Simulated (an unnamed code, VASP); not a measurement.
Two plane-wave programs on Ba2Au3

```
CELL_PARAMETERS angstrom
5.26844 0.00000 0.00000
0.00000 5.26844 0.00000
0.00000 0.00000 5.26844
ATOMIC_POSITIONS crystal
Ba 0.50000 0.50000 0.50000
Ba 0.00000 0.00000 0.00000
Au 0.00000 0.50000 0.50000
Au 0.50000 0.00000 0.50000
Au 0.50000 0.50000 0.00000
```

Alike in both runs: task relaxation of cell and atoms; functional PBE; k mesh 4 × 4 × 4; occupations gaussian, width 0.1 eV; no spin polarisation.

|  | VASP | unnamed code |
| --- | --- | --- |
| version | VASP 6.6.1 | unnamed code |
| potentials or method | VASP PAW PBE potentials, release 64 (Ba_sv, Au), cutoff 600 eV | scalar-relativistic, plane waves, PAW |
| valence electrons in the cell | 53 | 77 |

```csv
,VASP,unnamed code,unnamed code less VASP
"gap on the k mesh at the Fermi level, each at its own relaxed structure (eV)",none,none,-
relaxed volume (Å³/atom),42.88,41.43,-1.455
relaxed length of the cell vector where the two differ most in proportion (Å),5.985,5.917,-0.0685
```

A gap of «none» marks a metal or a gap that the smearing closes. VASP's potentials hold 53 valence electrons a cell and the unnamed code's 77, so a difference there can come from the potentials and not from the codes.

Neither program's run includes spin-orbit coupling. Noted on VASP's run: the volume moved by over 15 %.

Cost of the runs:

- unnamed code: 44 s of wall time on 1 thread of an Arm Neoverse V1, started by `dft run input.yaml --threads 1 --pin off --max-ram 2048MiB --backend cpu --events-out ev --progress --plain --runs-dir out`.

Each time is that of a single run on a shared host, so it is rough. The unnamed code's time covers its whole relaxation, of 7 steps. The unnamed code was a development build.
